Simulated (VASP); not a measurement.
# FeO (Fm-3m) in VASP: a series of runs

FeO is run at these levels: PBE, PBEsol; tasks: vibrations by perturbation theory, elastic constants.

All numbers are computed with VASP 6.6.1; they aren't measurements. Logs are shortened: lines on timing, memory, paths and dates and some standing lists are left out, and cuts for length are marked.

## 1. The cell of the first run

The structure is cubic, space group Fm-3m (No. 225). The conventional cell has a = 4.311 Å, b = 4.311 Å, c = 4.311 Å, α = 90.00°, β = 90.00°, γ = 90.00°. Within 2.9 Å of Fe (site symmetry m-3m) lie 6 O at 2.16 Å. Within 2.9 Å of O (site symmetry m-3m) lie 6 Fe at 2.16 Å.

## 2. Vibrations by perturbation theory, PBE, collinear spin, ferromagnetic start

File INCAR:

```
  PREC = Accurate
  ENCUT = 520
  EDIFF = 1E-8
  ISMEAR = -1
  SIGMA = 0.05
  LREAL = F
  LASPH = T
  NELM = 150
  ALGO = Normal
  ISIF = 2
  LWAVE = F
  LCHARG = F
  ISPIN = 2
  MAGMOM = 3 0
  LORBIT = 11
  LMAXMIX = 4
  GGA = PE
  IBRION = 8
  NSW = 1
```

File KPOINTS:

```
Automatic mesh
0
Gamma
  8 8 8
```

File POSCAR:

```
FeO
1.0
    0.0000000000      2.1554000000      2.1554000000
    2.1554000000      0.0000000000      2.1554000000
    2.1554000000      2.1554000000      0.0000000000
Fe O
1 1
Direct
    0.0000000000      0.0000000000      0.0000000000
    0.5000000000      0.5000000000      0.5000000000
```

Potentials or basis: VASP PAW PBE potentials, release 64 (Fe, O).

Command:

```bash
> cat potpaw_PBE.64/Fe/POTCAR potpaw_PBE.64/O/POTCAR > POTCAR
> mpirun -np 1 vasp_std > vasp.out
```

OUTCAR:

```text
PREC = Accurate
   ENCUT = 520
   EDIFF = 1E-8
   ISMEAR = -1
   LREAL = F
   LASPH = T
   NELM = 150
   ISIF = 2
   ISPIN = 2
   LORBIT = 11
   GGA = PE
   IBRION = 8
   NSW = 1

 ion  position               nearest neighbor table
   1  0.000  0.000  0.000-   2 2.16   2 2.16   2 2.16   2 2.16   2 2.16   2 2.16
   2  0.500  0.500  0.500-   1 2.16   1 2.16   1 2.16   1 2.16   1 2.16   1 2.16

  LATTYP: Found a face centered cubic cell.
 ALAT       =     4.3108000000

  Lattice vectors:

 A1 = (   0.0000000000,   2.1554000000,   2.1554000000)
 A2 = (   2.1554000000,   0.0000000000,   2.1554000000)
 A3 = (   2.1554000000,   2.1554000000,   0.0000000000)

Analysis of symmetry for initial positions (statically):
=====================================================================
 Subroutine PRICEL returns:
 Original cell was already a primitive cell.

 Routine SETGRP: Setting up the symmetry group for a
 face centered cubic supercell.

 Subroutine GETGRP returns: Found 48 space group operations
 (whereof 48 operations were pure point group operations)
 out of a pool of 48 trial point group operations.

The static configuration has the point symmetry O_h .

Analysis of symmetry for dynamics (positions and initial velocities):
=====================================================================
 Subroutine PRICEL returns:
 Original cell was already a primitive cell.

 Routine SETGRP: Setting up the symmetry group for a
 face centered cubic supercell.

 Subroutine GETGRP returns: Found 48 space group operations
 (whereof 48 operations were pure point group operations)
 out of a pool of 48 trial point group operations.

The dynamic configuration has the point symmetry O_h .

Analysis of structural, dynamic, and magnetic symmetry:
=====================================================================
 Subroutine PRICEL returns:
 Original cell was already a primitive cell.

 Routine SETGRP: Setting up the symmetry group for a
 face centered cubic supercell.

 Subroutine GETGRP returns: Found 48 space group operations
 (whereof 48 operations were pure point group operations)
 out of a pool of 48 trial point group operations.

The overall configuration has the point symmetry O_h .

 Subroutine INISYM returns: Found 48 space group operations
 (whereof 48 operations are pure point group operations),
 and found     1 'primitive' translations

----------------------------------------------------------------------------------------

                                     Primitive cell

  volume of cell :      20.0269

  direct lattice vectors                    reciprocal lattice vectors
     0.000000000  2.155400000  2.155400000    -0.231975503  0.231975503  0.231975503
     2.155400000  0.000000000  2.155400000     0.231975503 -0.231975503  0.231975503
     2.155400000  2.155400000  0.000000000     0.231975503  0.231975503 -0.231975503

  length of vectors
     3.048195912  3.048195912  3.048195912     0.401793358  0.401793358  0.401793358

  position of ions in fractional coordinates (direct lattice)
     0.000000000  0.000000000  0.000000000
     0.500000000  0.500000000  0.500000000

  ion indices of the primitive-cell ions
   primitive index   ion index
                 1           1
                 2           2

----------------------------------------------------------------------------------------

 KPOINTS: Automatic mesh

Automatic generation of k-mesh.
 Grid dimensions read from file:
 generate k-points for:    8    8    8

 Generating k-lattice:

  Cartesian coordinates                     Fractional coordinates (reciprocal lattice)
    -0.028996938  0.028996938  0.028996938     0.125000000  0.000000000  0.000000000
     0.028996938 -0.028996938  0.028996938     0.000000000  0.125000000  0.000000000
     0.028996938  0.028996938 -0.028996938     0.000000000  0.000000000  0.125000000

  Length of vectors
     0.050224170  0.050224170  0.050224170

  Shift w.r.t. Gamma in fractional coordinates (k-lattice)
     0.000000000  0.000000000  0.000000000

 Subroutine IBZKPT returns following result:
 ===========================================

 Found     29 irreducible k-points:

 Following reciprocal coordinates:
            Coordinates               Weight
  0.000000  0.000000  0.000000      1.000000
[... 63 lines left out ...]
  volume/ion in A,a.u.               =      10.01        67.57
  Fermi-wavevector in a.u.,A,eV,Ry     =   1.452935  2.745650 28.722187  2.111021
  Thomas-Fermi vector in A             =   2.570260
   LORBIT       =     11    0 simple, 1 ext, 2 COOP (PROOUT), +10 PAW based schemes
   GGA     = PE    functional components
   LHFCALC =     F    Hartree Fock is set to
   AEXX    =    0.0000 exact exchange contribution
   IVDW    =     0    specifies the selected vdW correction
   LEPSILON=     F    determine dielectric tensor
   LRPA    =     F    only Hartree local field effects (RPA)
 spin polarized calculation
  energy-cutoff  :      520.00
  volume of cell :       20.03
 maximum number of plane-waves:       553
   NGX = 11   NGY = 11   NGZ = 11

--------------------------------------- Ionic step        1  -------------------------------------------

 number of electron      13.9999999 magnetization       4.0005957

 Free energy of the ion-electron system (eV)
  ---------------------------------------------------
  ext. energy  EPLUGINS =         0.00000000
  ---------------------------------------------------
  free energy    TOTEN  =       -14.93478371 eV

  energy without entropy =      -14.92117724  energy(sigma->0) =      -14.92798047

 E-fermi :   6.2100     XC(G=0): -12.1633

 val. band max:        6.1924469830   @ k =  -0.3750   0.2500   0.0000
 cond. band min:       6.2115843833   @ k =  -0.2500   0.3750   0.1250
 fundamental gap:      0.0191374003
 Fermi energy:         6.2100149576

 spin component 1

 k-point     1 :       0.0000    0.0000    0.0000
  band No.  band energies     occupation
      1     -14.5198      1.00000
      2       2.3305      1.00000
      3       2.3305      1.00000
      4       2.3305      1.00000
      5       2.4056      1.00000
      6       2.4056      1.00000
      7       2.4056      1.00000
      8       2.5268      1.00000
      9       2.5268      1.00000
     10       6.2904      0.16695
     11      21.6660      0.00000
     12      23.2350      0.00000
     13      23.2350      0.00000
[... 356 lines left out ...]
      2      -1.8240      1.00000
      3      -0.4878      1.00000
      4      -0.2372      1.00000
      5       2.9561      1.00000
      6       3.1329      1.00000
      7       3.5835      1.00000
      8       4.5503      1.00000
      9       5.2823      1.00000
     10      12.4757      0.00000
     11      14.2198      0.00000
     12      16.3900      0.00000
     13      19.2786      0.00000

 [... further k-points ...]

 spin component 2

 k-point     1 :       0.0000    0.0000    0.0000
  band No.  band energies     occupation
      1     -13.9868      1.00000
      2       2.9638      1.00000
      3       2.9638      1.00000
      4       2.9638      1.00000
      5       5.4690      1.00000
      6       5.4693      1.00000
      7       5.4693      1.00000
      8       6.3959      0.02371
      9       6.3962      0.02356
     10       7.0939      0.00000
     11      21.6214      0.00000
     12      24.1240      0.00000
     13      24.1240      0.00000
[... 369 lines left out ...]
 [... further k-points ...]
[... 5 lines left out ...]
  --------------------------------------------------------------------------------------
  -------------------------------------------------------------------------------------
  Total       -0.0070786     -0.0070786     -0.0070786      0.0000000     -0.0000000      0.0000000
  in kB       -0.5662938     -0.5662938     -0.5662938      0.0000000     -0.0000000      0.0000000
  external PRESSURE =      -0.5662938 kB  Pullay stress =       0.0000000 kB

 VOLUME and BASIS-vectors are now :
 -----------------------------------------------------------------------------
  energy-cutoff  :      520.00
  volume of cell :       20.03
      direct lattice vectors                 reciprocal lattice vectors
     0.000000000  2.155400000  2.155400000    -0.231975503  0.231975503  0.231975503
     2.155400000  0.000000000  2.155400000     0.231975503 -0.231975503  0.231975503
     2.155400000  2.155400000  0.000000000     0.231975503  0.231975503 -0.231975503

 POSITION                                       TOTAL-FORCE (eV/Angst)
 -----------------------------------------------------------------------------------
      0.00000      0.00000      0.00000         0.000000      0.000000      0.000000
      2.15540      2.15540      2.15540         0.000000     -0.000000      0.000000
 -----------------------------------------------------------------------------------
    total drift:                                0.000000     -0.000000      0.000000

  FREE ENERGIE OF THE ION-ELECTRON SYSTEM (eV)
  ---------------------------------------------------
  free  energy   TOTEN  =       -14.9347837062 eV

  energy  without entropy=      -14.9211772370  energy(sigma->0) =      -14.92798047

[... ionic steps 2 to 3 ...]

--------------------------------------- Ionic step        4  -------------------------------------------

------------------------ aborting loop because EDIFF is reached ----------------------------------------

[... ionic steps 5 to 6 ...]

--------------------------------------- Ionic step        7  -------------------------------------------

 Free energy of the ion-electron system (eV)
  ---------------------------------------------------
  ---------------------------------------------------
  free energy    TOTEN  =        -0.35873596 eV

  energy without entropy =       -0.35873596

------------------------ aborting loop because EDIFF is reached ----------------------------------------

 INTERNAL STRAIN TENSOR  FOR ION    2  DIRECTION 1   (eV/Angst):
 -----------------------------------------------------------------------------
    -0.03137  0.00000 -0.00000
    -0.00000  0.02252 -0.00000
     0.00000 -0.00000  0.02252

 INTERNAL STRAIN TENSOR FOR ION    2 for displacements in x,y,z  (eV/Angst):
          X           Y           Z          XY          YZ          ZX
  --------------------------------------------------------------------------------
  x     0.00000     0.00000     0.00000     0.00000     0.00000     0.00000
  y     0.00000     0.00000     0.00000     0.00000     0.00000     0.00000
  z     0.00000     0.00000     0.00000     0.00000     0.00000     0.00000

 SECOND DERIVATIVES (NOT SYMMETRIZED)
 ------------------------------------
               1X          1Y          1Z          2X          2Y          2Z
  1X    -3.007027    0.000000    0.000000    3.007027    0.000000    0.000000
  1Y     0.000000   -3.007027    0.000000    0.000000    3.007027    0.000000
  1Z     0.000000    0.000000   -3.007027    0.000000    0.000000    3.007027
  2X     2.981363    0.000000    0.000000   -2.981363    0.000000    0.000000
  2Y     0.000000    2.981363    0.000000    0.000000   -2.981363    0.000000
  2Z     0.000000    0.000000    2.981363    0.000000    0.000000   -2.981363

 Eigenvectors and eigenvalues of the dynamical matrix
 ----------------------------------------------------

   1 f  =    7.661593 THz    48.139211 2PiTHz  255.563245 cm-1    31.685790 meV
             X         Y         Z           dx          dy          dz
      0.000000  0.000000  0.000000    -0.473481   -0.000000    0.000000
      2.155400  2.155400  2.155400     0.880804   -0.000000   -0.000000
[... 21 lines left out ...]
   6 f/i=    0.013694 THz     0.086039 2PiTHz    0.456767 cm-1     0.056632 meV
             X         Y         Z           dx          dy          dz
      0.000000  0.000000  0.000000     0.578252    0.636204   -0.191535
      2.155400  2.155400  2.155400     0.310842    0.341995   -0.102961

--------------------------------------------------------------------------------------------------------

 ELASTIC MODULI CONTR FROM IONIC RELAXATION (kBar)
 Direction    XX          YY          ZZ          XY          YZ          ZX
 --------------------------------------------------------------------------------
 XX           0.0000      0.0000      0.0000      0.0000      0.0000      0.0000
 YY           0.0000      0.0000      0.0000      0.0000      0.0000      0.0000
 ZZ           0.0000      0.0000      0.0000      0.0000      0.0000      0.0000
 XY           0.0000      0.0000      0.0000      0.0000      0.0000      0.0000
 YZ           0.0000      0.0000      0.0000      0.0000      0.0000      0.0000
 ZX           0.0000      0.0000      0.0000      0.0000      0.0000      0.0000
 --------------------------------------------------------------------------------

 total charge

# of ion       s       p       d       tot
------------------------------------------
    1        0.287   0.358   6.086   6.732
    2        1.556   3.438   0.000   4.994
--------------------------------------------------
tot          1.844   3.796   6.086  11.726

 magnetization (x)

# of ion       s       p       d       tot
------------------------------------------
    1        0.027   0.021   3.570   3.618
    2        0.030   0.271   0.000   0.302
--------------------------------------------------
tot          0.057   0.293   3.570   3.920
```

It took 88 s on 1 thread of Intel Xeon Platinum 8488C (Sapphire Rapids), shared host; peak memory 0.21 GiB.

Results:

```
Net moment                                              : 4.00 μB per cell
Site moments                                            : Fe +3.62; O +0.30 μB
Valence electrons inside the program's atomic spheres   : Fe 6.73; O 4.99
Highest phonon frequency at Γ, LO-TO splitting left out : 256 cm⁻¹
```

Phonon frequencies in cm⁻¹ (negative: imaginary):
| q point | frequencies |
| --- | --- |
| (0.000, 0.000, 0.000) | 0 0 0 256 256 256 |

Caveat: a cell with one magnetic atom can't hold antiferromagnetic order, which such compounds often take.

(Continued in part 2 of 2.)
